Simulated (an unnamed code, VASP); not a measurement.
**ScGa3As2: VASP beside the unnamed code**

File INCAR:

```
SYSTEM = ScGa3As2
PREC     = Accurate       ! precision mode
ENCUT    = 600            ! plane-wave cutoff, eV
EDIFF    = 1E-7           ! SCF threshold, eV
ISMEAR   = 0              ! smearing method
SIGMA    = 0.1            ! smearing width, eV
LREAL    = .FALSE.        ! projectors in reciprocal space
LASPH    = .TRUE.         ! aspherical terms in the spheres
NELM     = 60             ! most SCF steps
ALGO     = Fast           ! electronic algorithm
ISIF     = 3              ! what is computed and relaxed
LWAVE    = .FALSE.        ! write WAVECAR
LCHARG   = .FALSE.        ! write CHGCAR
GGA      = PE             ! functional
IBRION   = 2              ! ionic algorithm
NSW      = 90             ! ionic steps
EDIFFG   = -0.04          ! ionic threshold
```

KPOINTS

```
Automatic mesh
0
G
  6 6 4
  0 0 0
```

File POSCAR:

```
ScGa3As2
1.0
    3.9051153500      0.0000000000      0.0000000000
   -1.9525576800      3.3819291000      0.0000000000
    0.0000000000      0.0000000000      6.6757401900
Sc Ga As
1 3 2
Direct
    0.0000000000      0.0000000000      0.5000000000
    0.3333333300      0.6666666700      0.5000000000
    0.6666666700      0.3333333300      0.5000000000
    0.0000000000      0.0000000000      0.0000000000
    0.3333333300      0.6666666700      0.0000000000
    0.6666666700      0.3333333300      0.0000000000
```

Input for the unnamed code:

```yaml
crystal:
  lattice:
    - [3.90511535, 0.0, 0.0]
    - [-1.95255768, 3.3819291, 0.0]
    - [0.0, 0.0, 6.67574019]
  atoms:
    - { symbol: Sc, position: [0.0, 0.0, 0.5] }
    - { symbol: Ga, position: [0.33333333, 0.66666667, 0.5] }
    - { symbol: Ga, position: [0.66666667, 0.33333333, 0.5] }
    - { symbol: Ga, position: [0.0, 0.0, 0.0] }
    - { symbol: As, position: [0.33333333, 0.66666667, 0.0] }
    - { symbol: As, position: [0.66666667, 0.33333333, 0.0] }
basis:
  ecutwfc: 420
kpoints:
  mp_grid: { grid: [6, 6, 4] }
hamiltonian:
  xc: pbe
scf:
  occupations: { method: gaussian, width: 0.1 }
  lower_state_search: "off"
output:
  forces: true
  stress: true
  eigenvalues: true
relax:
  adjacent_minimum: "off"
  f_tol: 0.04
  max_steps: 70
  cell: { stress_tol: 0.4 }
```

Alike in both runs: task relaxation of cell and atoms; functional PBE; k mesh 6 × 6 × 4; occupations gaussian, width 0.1 eV; no spin polarisation.

```csv
,VASP,unnamed code
version,VASP 6.6.1,unnamed code
potentials or method,"VASP PAW PBE potentials, release 64 (Sc_sv, Ga_d, As), cutoff 600 eV","scalar-relativistic, plane waves, PAW"
valence electrons in the cell,60,80
```

|  | VASP | unnamed code | unnamed code less VASP |
| --- | --- | --- | --- |
| gap on the k mesh at the Fermi level, each at its own relaxed structure (eV) | none | none | - |
| relaxed volume (Å³/atom) | 20.34 | 20.33 | -0.017 |
| relaxed length of the cell vector where the two differ most in proportion (Å) | 5.002 | 4.998 | -0.0037 |

A gap of «none» marks a metal or a gap that the smearing closes. VASP's potentials hold 60 valence electrons a cell and the unnamed code's 80, so a difference there can come from the potentials and not from the codes.

Noted on VASP's run: the volume moved by over 15 %.

Time and hardware:

- unnamed code: 194 s of wall time on 1 thread of an Arm Neoverse N1, started by `dft run input.yaml --threads 1 --pin off --max-ram 2560MiB --backend cpu --events-out ev --progress --plain --runs-dir out`.

Each time is that of a single run on a host shared with other jobs, which can slow it. The unnamed code's time covers its whole relaxation, of 13 steps. The unnamed code was a development build.
